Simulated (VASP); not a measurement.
# ZrNbSe3 (P6/mmm) in VASP: further runs

The runs below take ZrNbSe3 through relaxation of cell and atoms, with PBE.

Everything below comes from runs of VASP 6.6.1. Logs are shortened: lines on timing, memory, paths and dates and some standing lists are left out, and cuts for length are marked.

## (1) The cell of the first run

Symmetry: P6/mmm, No. 191, hexagonal system. The conventional cell has a = 6.147 Å, b = 6.147 Å, c = 7.510 Å, α = 90.00°, β = 90.00°, γ = 120.00°. Zr (site symmetry 6/mmm) has 6 Se at 3.07 Å and 2 Nb at 3.75 Å within 4.0 Å. Within 4.9 Å of Nb (site symmetry 6/mmm) lie 2 Zr at 3.75 Å and 12 Se at 4.85 Å. Se (site symmetry mmm) has 4 Se at 3.07 Å and 2 Zr at 3.07 Å within 4.0 Å.

The cell was generated, and may not be a known phase.

## (2) Relaxation of cell and atoms, PBE, collinear spin

Input file INCAR:

```
SYSTEM = ZrNbSe3
PREC = Accurate
ENCUT = 600
EDIFF = 1E-6
ISMEAR = 0
SIGMA = 0.1
LREAL = .FALSE.
LASPH = .TRUE.
NELM = 150
ALGO = Normal
ISIF = 3
LWAVE = .FALSE.
LCHARG = .FALSE.
ISPIN = 2
MAGMOM = 0.45 2.66 -0.06 -0.06 -0.06
LORBIT = 11
LMAXMIX = 4
GGA = PE
IBRION = 2
NSW = 90
EDIFFG = -0.04
```

Input file KPOINTS:

```
Automatic mesh
0
G
  3 3 2
  0 0 0
```

Input file POSCAR:

```
ZrNbSe3
1.0
    6.1471030800      0.0000000000      0.0000000000
   -3.0735515400      5.3235474200      0.0000000000
    0.0000000000      0.0000000000      7.5096528400
Zr Nb Se
1 1 3
Direct
    0.0000000000      0.0000000000      0.0000000000
    0.0000000000      0.0000000000      0.5000000000
    0.5000000000      0.0000000000      0.0000000000
    0.0000000000      0.5000000000      0.0000000000
    0.5000000000      0.5000000000      0.0000000000
```

Potentials or basis: VASP PAW PBE potentials, release 64 (Zr_sv, Nb_sv, Se).

Run with:

```
$ cat potpaw_PBE.64/Zr_sv/POTCAR potpaw_PBE.64/Nb_sv/POTCAR potpaw_PBE.64/Se/POTCAR > POTCAR
$ mpirun -np 1 vasp_std > vasp.out
```

OUTCAR:

```text
SYSTEM = ZrNbSe3
   PREC = Accurate
   ENCUT = 600
   EDIFF = 1E-6
   ISMEAR = 0
   LREAL = .FALSE.
   LASPH = .TRUE.
   NELM = 150
   ISIF = 3
   ISPIN = 2
   LORBIT = 11
   GGA = PE
   IBRION = 2
   NSW = 90
   EDIFFG = -0.04

 ion  position               nearest neighbor table
   1  0.000  0.000  0.000-   4 3.07   5 3.07   4 3.07   5 3.07   3 3.07   3 3.07
   2  0.000  0.000  0.500-
   3  0.500  0.000  0.000-   1 3.07   1 3.07
   4  0.000  0.500  0.000-   1 3.07   1 3.07
   5  0.500  0.500  0.000-   1 3.07   1 3.07

  LATTYP: Found a hexagonal cell.
 ALAT       =     6.1471030800
 C/A-ratio  =     1.2216572168

  Lattice vectors:

 A1 = (   6.1471030800,   0.0000000000,   0.0000000000)
 A2 = (  -3.0735515400,   5.3235474200,   0.0000000000)
 A3 = (   0.0000000000,   0.0000000000,   7.5096528400)

Analysis of symmetry for initial positions (statically):
=====================================================================
 Subroutine PRICEL returns:
 Original cell was already a primitive cell.

 Routine SETGRP: Setting up the symmetry group for a
 hexagonal supercell.

 Subroutine GETGRP returns: Found 24 space group operations
 (whereof 24 operations were pure point group operations)
 out of a pool of 24 trial point group operations.

The static configuration has the point symmetry D_6h.

Analysis of symmetry for dynamics (positions and initial velocities):
=====================================================================
 Subroutine PRICEL returns:
 Original cell was already a primitive cell.

 Routine SETGRP: Setting up the symmetry group for a
 hexagonal supercell.

 Subroutine GETGRP returns: Found 24 space group operations
 (whereof 24 operations were pure point group operations)
 out of a pool of 24 trial point group operations.

The dynamic configuration has the point symmetry D_6h.

Analysis of structural, dynamic, and magnetic symmetry:
=====================================================================
 Subroutine PRICEL returns:
 Original cell was already a primitive cell.

 Routine SETGRP: Setting up the symmetry group for a
 hexagonal supercell.

 Subroutine GETGRP returns: Found 24 space group operations
 (whereof 24 operations were pure point group operations)
 out of a pool of 24 trial point group operations.

The overall configuration has the point symmetry D_6h.

 Subroutine INISYM returns: Found 24 space group operations
 (whereof 24 operations are pure point group operations),
 and found     1 'primitive' translations

[... 98 lines left out ...]
   IALGO  =     38    algorithm
   IMIX   =      4    mixing-type and parameters
     AMIX     =   0.40;   BMIX     =  1.00
     AMIX_MAG =   1.60;   BMIX_MAG =  1.00
  volume/ion in A,a.u.               =      49.15       331.68
  Fermi-wavevector in a.u.,A,eV,Ry     =   0.915659  1.730345 11.407555  0.838432
  Thomas-Fermi vector in A             =   2.040426
   LORBIT       =     11    0 simple, 1 ext, 2 COOP (PROOUT), +10 PAW based schemes
   GGA     = PE    functional components
   LHFCALC =     F    Hartree Fock is set to
   AEXX    =    0.0000 exact exchange contribution
   IVDW    =     0    specifies the selected vdW correction
   LEPSILON=     F    determine dielectric tensor
   LRPA    =     F    only Hartree local field effects (RPA)
 conjugate gradient relaxation of ions
 spin polarized calculation
 Gauss-broadening in eV      SIGMA  =   0.10
  energy-cutoff  :      600.00
  volume of cell :      245.75
 maximum number of plane-waves:      8262
 NGX is ok and might be reduce to    50

--------------------------------------- Ionic step        1  -------------------------------------------

 number of electron      42.9999998 magnetization       4.5486486

 Free energy of the ion-electron system (eV)
  ---------------------------------------------------
  ext. energy  EPLUGINS =         0.00000000
  ---------------------------------------------------
  free energy    TOTEN  =       -22.72857097 eV

  energy without entropy =      -22.62574503  energy(sigma->0) =      -22.67715800

------------------------ aborting loop because EDIFF is reached ----------------------------------------

  FORCE on cell =-STRESS in cart. coord.  units (eV):
  Direction    XX          YY          ZZ          XY          YZ          ZX
  --------------------------------------------------------------------------------------
  -------------------------------------------------------------------------------------
  Total      -10.4210830    -10.4210830     -6.5020747      0.0000000      0.0000000      0.0000000
  in kB      -67.9410029    -67.9410027    -42.3907456      0.0000000      0.0000000      0.0000000
  external PRESSURE =     -59.4242504 kB  Pullay stress =       0.0000000 kB
[... 299 lines left out ...]
--------------------------------------- Ionic step        9  -------------------------------------------

 number of electron      43.0000001 magnetization       4.2432753

 Free energy of the ion-electron system (eV)
  ---------------------------------------------------
  ext. energy  EPLUGINS =         0.00000000
  ---------------------------------------------------
  free energy    TOTEN  =       -24.98109266 eV

  energy without entropy =      -24.92604959  energy(sigma->0) =      -24.95357113

 E-fermi :   3.3985     XC(G=0):  -8.4257

 val. band max:        3.3731994769   @ k =   0.3333   0.3333   0.5000
 cond. band min:       3.4420325827   @ k =   0.3333   0.0000   0.0000
 fundamental gap:      0.0688331058
 Fermi energy:         3.3985170141

 spin component 1

 k-point     1 :       0.0000    0.0000    0.0000
  band No.  band energies     occupation
      1     -51.9292      1.00000
      2     -46.1777      1.00000
      3     -28.2211      1.00000
      4     -28.2211      1.00000
      5     -28.1370      1.00000
      6     -24.2736      1.00000
[... 163 lines left out ...]
     25       3.3732      0.63984
     26       4.2217      0.00000
 Fermi energy:         3.3985170141

 spin component 2

 k-point     1 :       0.0000    0.0000    0.0000
  band No.  band energies     occupation
      1     -50.2852      1.00000
      2     -45.9174      1.00000
      3     -26.3283      1.00000
      4     -26.3164      1.00000
      5     -26.3164      1.00000
      6     -24.0385      1.00000
[... 195 lines left out ...]
  FREE ENERGIE OF THE ION-ELECTRON SYSTEM (eV)
  ---------------------------------------------------
  free  energy   TOTEN  =       -24.9810926645 eV

  energy  without entropy=      -24.9260495904  energy(sigma->0) =      -24.95357113

 reached required accuracy - stopping structural energy minimisation

 total charge

# of ion       s       p       d       tot
------------------------------------------
    1        2.168   5.957   1.636   9.762
    2        2.133   5.890   2.712  10.735
    3        1.509   2.201   0.042   3.751
    4        1.509   2.201   0.042   3.751
    5        1.509   2.201   0.042   3.751
--------------------------------------------------
tot          8.828  18.449   4.473  31.750

 magnetization (x)

# of ion       s       p       d       tot
------------------------------------------
    1        0.029   0.026   0.377   0.432
    2        0.060   0.038   2.371   2.469
    3       -0.002  -0.043   0.001  -0.044
    4       -0.002  -0.043   0.001  -0.044
    5       -0.002  -0.043   0.001  -0.044
--------------------------------------------------
tot          0.084  -0.065   2.749   2.769
```

Wall time 36 min (1 thread of Intel Xeon Platinum 8488C (Sapphire Rapids), shared host); peak memory 0.58 GiB.

What came out:

- Free energy: -24.9811 eV
- Relaxed volume: 31.85 Å³/atom
- Relaxed cell: a = 5.705 Å, b = 5.705 Å, c = 5.650 Å, α = 90.00°, β = 90.00°, γ = 120.00°
- Space group after relaxing (to 0.1 Å): P6/mmm (No. 191)
- Energy gained by relaxing: 450.5 meV/atom
- Ionic steps: 9
- Pressure after relaxing: 0.1 GPa
- Net moment: 4.24 μB per cell
- Site moments: Zr +0.43; Nb +2.47; Se -0.04 μB
- Valence electrons inside the program's atomic spheres: Zr 9.76; Nb 10.73; Se 3.75

Step by step:
```
step  energy change (eV)  largest force (eV/Å)  pressure (GPa)  volume (Å³)
   1              0.0000                0.0000           -5.94       245.75
   2             -1.2787                0.0000            0.54       186.34
   3             -1.3013                0.0000           -0.56       191.59
   4             -1.6486                0.0000           -0.36       180.49
   5             -2.1535                0.0000            2.41       146.55
   6             -2.2244                0.0000            1.39       156.50
   7             -2.2248                0.0000            1.55       155.29
   8             -2.2162                0.0000           -1.47       163.98
   9             -2.2525                0.0000            0.05       159.27
```

Final structure:
```yaml
crystal:
  lattice:
    - [5.70515, 0.00000, 0.00000]
    - [-2.85257, 4.94080, 0.00000]
    - [0.00000, 0.00000, 5.65024]
  atoms:
    - { symbol: Zr, position: [0.00000, 0.00000, 0.00000] }
    - { symbol: Nb, position: [0.00000, 0.00000, 0.50000] }
    - { symbol: Se, position: [0.50000, 0.00000, 0.00000] }
    - { symbol: Se, position: [0.00000, 0.50000, 0.00000] }
    - { symbol: Se, position: [0.50000, 0.50000, 0.00000] }
```

Levels at points of the mesh, in eV from the Fermi level:
Spin up:
```csv
k point,band 20,band 21,band 22,band 23,band 24,band 25,band 26
"(0.00, 0.00, 0.00)",-0.92,-0.77,-0.21,-0.21,0.94,1.36,1.36
"(0.00, 0.00, 0.50)",-0.28,-0.16,-0.16,-0.15,0.41,0.41,0.83
```
Spin down:
```
           k point  band 15  band 16  band 17  band 18  band 19  band 20  band 21  band 22  band 23  band 24
(0.00, 0.00, 0.00)    -3.67    -1.55    -0.89    -0.89    -0.47    -0.47     0.71     0.90     1.32     1.32
(0.00, 0.00, 0.50)    -4.11    -1.14    -1.14     0.43     0.43     0.90     1.00     1.44     1.44     1.69
```

Caveat: the k points lie up to 0.56 Å⁻¹ apart in the final cell; the volume moved by over 15 % at a fixed basis, so the end points are rough.

## (3) Relaxation of cell and atoms, PBE, collinear spin

INCAR is that of step 2.

KPOINTS is that of step 2.

POSCAR is that of step 2.

Potentials or basis: VASP PAW PBE potentials, release 64 (Zr_sv, Nb_sv, Se).

Run with:

```
$ cat potpaw_PBE.64/Zr_sv/POTCAR potpaw_PBE.64/Nb_sv/POTCAR potpaw_PBE.64/Se/POTCAR > POTCAR
$ mpirun -np 1 vasp_std > vasp.out
```

It took 19 min on 1 thread of Intel Xeon 6975P-C (Granite Rapids), shared host; peak memory 0.58 GiB.

The run converged. Its results:

```
Free energy                                           : -24.9811 eV
Relaxed volume                                        : 31.85 Å³/atom
Relaxed cell                                          : a = 5.705 Å, b = 5.705 Å, c = 5.650 Å, α = 90.00°, β = 90.00°, γ = 120.00°
Space group after relaxing (to 0.1 Å)                 : P6/mmm (No. 191)
Energy gained by relaxing                             : 450.5 meV/atom
Ionic steps                                           : 9
Pressure after relaxing                               : 0.1 GPa
Net moment                                            : 4.24 μB per cell
Site moments                                          : Zr +0.43; Nb +2.47; Se -0.04 μB
Valence electrons inside the program's atomic spheres : Zr 9.76; Nb 10.73; Se 3.75
```

Stress tensor (GPa, compression positive):
```
-0.01  0.00  0.00
 0.00 -0.01  0.00
 0.00  0.00  0.17
```

The path:
```tsv
step	energy change (eV)	largest force (eV/Å)	pressure (GPa)	volume (Å³)
1	0.0000	0.0000	-5.94	245.75
2	-1.2787	0.0000	0.54	186.34
3	-1.3013	0.0000	-0.56	191.59
4	-1.6486	0.0000	-0.36	180.49
5	-2.1535	0.0000	2.41	146.55
6	-2.2244	0.0000	1.39	156.50
7	-2.2248	0.0000	1.55	155.29
8	-2.2162	0.0000	-1.47	163.98
9	-2.2525	0.0000	0.05	159.27
```

Final structure:
```yaml
crystal:
  lattice:
    - [5.70515, 0.00000, 0.00000]
    - [-2.85257, 4.94080, 0.00000]
    - [0.00000, 0.00000, 5.65024]
  atoms:
    - { symbol: Zr, position: [0.00000, 0.00000, 0.00000] }
    - { symbol: Nb, position: [0.00000, 0.00000, 0.50000] }
    - { symbol: Se, position: [0.50000, 0.00000, 0.00000] }
    - { symbol: Se, position: [0.00000, 0.50000, 0.00000] }
    - { symbol: Se, position: [0.50000, 0.50000, 0.00000] }
```

Levels at points of the mesh, in eV from the Fermi level:
Spin up:
```tsv
k point	band 21	band 22	band 23	band 24	band 25	band 26
(0.00, 0.00, 0.00)	-0.77	-0.21	-0.21	0.94	1.36	1.36
(0.00, 0.00, 0.50)	-0.16	-0.16	-0.15	0.41	0.41	0.83
```
Spin down:
| k point | band 17 | band 18 | band 19 | band 20 | band 21 | band 22 |
| --- | --- | --- | --- | --- | --- | --- |
| (0.00, 0.00, 0.00) | -0.89 | -0.89 | -0.47 | -0.47 | 0.71 | 0.90 |
| (0.00, 0.00, 0.50) | -1.14 | 0.43 | 0.43 | 0.90 | 1.00 | 1.44 |

Caveat: the k points lie up to 0.56 Å⁻¹ apart in the final cell; the volume moved by over 15 % at a fixed basis, so the end points are rough.
